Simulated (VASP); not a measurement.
Write the native input for VASP 6.6.1 that does the following.

```
Task                   : single point
Functional             : PBEsol
Potentials or basis    : VASP PAW PBE potentials, release 64 (Ni, O)
Cutoff                 : 520 eV
k mesh                 : 11 × 11 × 11
Occupations            : fermi-dirac, width 0.05 eV
Spin                   : collinear spin, ferromagnetic start
Starting moments       : [1.0, 0.0, 0.0] μB
Dipole correction      : no
Further INCAR settings : ALGO = Normal; EDIFF = 1e-06; NBANDS = 22
```

The structure of NiO2 lies in POSCAR:

```
NiO2
1.0
    1.4021288975      0.8095194964      6.9742947559
   -1.4021288975      0.8095194964      6.9742947559
    0.0000000000     -1.6190389928      6.9742947559
Ni O
1 2
Direct
   -0.0072500000      0.0156030000     -0.0008730000
    0.3931080000      0.3745410000      0.3668200000
    0.6162770000      0.6126440000      0.6299220000
```

This cell differs from its parent crystal: atoms moved at random.

The input as run:

INCAR

```
PREC = Accurate
ENCUT = 520
EDIFF = 1E-6
ISMEAR = -1
SIGMA = 0.05
LREAL = F
LASPH = T
NELM = 150
ALGO = Normal
ISIF = 2
LWAVE = F
LCHARG = F
ISPIN = 2
MAGMOM = 1 0 0
LORBIT = 11
LMAXMIX = 4
GGA = PS
NBANDS = 22
KPAR = 2
```

KPOINTS

```
regular mesh
0
Gamma
  11 11 11
```

Potentials or basis: VASP PAW PBE potentials, release 64 (Ni, O).

Run with:

```sh
$ cat potpaw_PBE.64/Ni/POTCAR potpaw_PBE.64/O/POTCAR > POTCAR
$ mpirun -np 2 vasp_std > vasp.out
```

It gave:

```
Pressure                                              : -3.4 GPa
Largest force                                         : 2.593 eV/Å
Band gap on the k mesh                                : 1.09 eV (least direct gap 1.30 eV)
Net moment                                            : 0.00 μB per cell
Valence electrons inside the program's atomic spheres : Ni 9.52; O 4.92, 4.86
```

Caveat: the cell differs from its parent crystal (atoms moved at random); the cell stands under tension; the moments typed at the start vanished in this run; the PAW data sets were made with another functional, which shifts forces and pressure a little.

Run time: 45 min on 2 MPI ranks on Intel(R) Xeon(R) 6975P-C (Granite Rapids) (shared host), peak memory 1.3 GiB a rank.
